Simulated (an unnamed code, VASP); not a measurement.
**One calculation of CdI2, two programs**

```xyz
3
Lattice="4.1548 0.0000 0.0000 -2.0774 3.5982 0.0000 0.0000 0.0000 30.7200" Properties=species:S:1:pos:R:3 pbc="T T T"
I     0.0000    2.3988    7.0371
I     2.0774    1.1994   10.4229
Cd    0.0000    0.0000    8.7300
```

Alike in both runs: functional LDA; k mesh 12 × 12 × 1; occupations gaussian, width 0.03 eV; no spin polarisation.

The unnamed code relaxed the structure, and its values are those at the end. VASP's run is a single point on that final structure, the one shown.

```csv
,VASP,unnamed code
version,VASP 6.6.1,unnamed code
potentials or method,"VASP PAW LDA potentials, release 64 (I, Cd)","scalar-relativistic, plane waves, PAW"
plane-wave cutoff (eV),400,420
valence electrons in the cell,26,54
```

```tsv
	VASP	unnamed code	unnamed code less VASP
gap on the k mesh at the Fermi level (eV)	2.34	2.34	-0.004
least direct gap on the mesh (eV)	2.60	2.59	-0.005
rms of the force components (eV/Å)	0.016	0.002	-0.0146
```

The unnamed code warns that its potentials were made for another functional, while VASP's fit it. LDA's correlation is that of Perdew and Zunger in VASP and of Perdew and Wang (1992) in the unnamed code. VASP's potentials hold 26 valence electrons a cell and the unnamed code's 54, so a difference there can come from the potentials and not from the codes. The unnamed code's warnings: slab cell height set, structure snapped to symmetry.

Spin-orbit coupling is off throughout.

Cost of the runs:

|  | unnamed code | VASP |
| --- | --- | --- |
| wall time | 42 s | not given |
| run on | 4 threads | 1 core |
| processor | Intel Xeon Platinum 8259CL (Skylake/Cascade Lake) | Intel Xeon Platinum 8259CL (Skylake/Cascade Lake) |
| launch command | `dft run input.yaml --threads 4 --pin off --max-ram 12288MiB --backend cpu --events-out ev --progress --plain --runs-dir out` | `mpirun -np 1 vasp_std > vasp.out` |

Each time is that of a single run on a host shared with other jobs, which can slow it. The unnamed code's time covers its whole relaxation, of 6 steps. The unnamed code was a development build.
